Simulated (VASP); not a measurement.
Runs of VASP 6.6.1 on KBr. The structure is that of space group I4/mmm (No. 139), or close to it. The cells are those of the table. 

```tsv
cell	gap on the mesh (eV)	pressure (GPa)
a = 4.774, b = 4.774, c = 4.889 Å, angles 59.2, 59.2, 61.6°, 2 atoms	4.83	(a)
a = 4.430, b = 4.430, c = 4.191 Å, angles 61.8, 61.8, 56.5°, 2 atoms	5.61	7.2
a = 4.485, b = 4.485, c = 4.307 Å, angles 61.3, 61.3, 57.4°, 2 atoms	5.51	4.5
a = 4.834, b = 4.834, c = 5.006 Å, angles 58.8, 58.8, 62.4°, 2 atoms	4.71	(b)
a = 4.864, b = 4.864, c = 5.064 Å, angles 58.6, 58.6, 62.7°, 2 atoms	4.66	-1.5
```

Alike in all rows: task single point; level r2SCAN; potentials or basis VASP PAW PBE potentials, release 64 (K_sv, Br); no spin polarisation; k mesh 6 × 6 × 6; cutoff (eV) 520; smearing gaussian 0.05 eV.

Fill in the values left out.

(a) -1.0; (b) -1.4.

Caveats: the PAW data sets were made with another functional, which shifts forces and pressure a little; the stress differs along the axes, from 1 to 10 GPa (at least some runs); the stress differs along the axes, from 1 to 6 GPa (at least some runs).

A k mesh can miss the band edges, and the runs leave out spin-orbit coupling on Br.

Timing: 5 timed runs behind this (r2SCAN single point; inputs of 2 atoms) took 78 s to 1.9 min of wall time each (median 1.7 min), on one MPI rank of AMD EPYC 9R45 (Zen 5). Launch command: `mpirun -np 1 vasp_std > vasp.out`. The hosts were shared with other jobs.
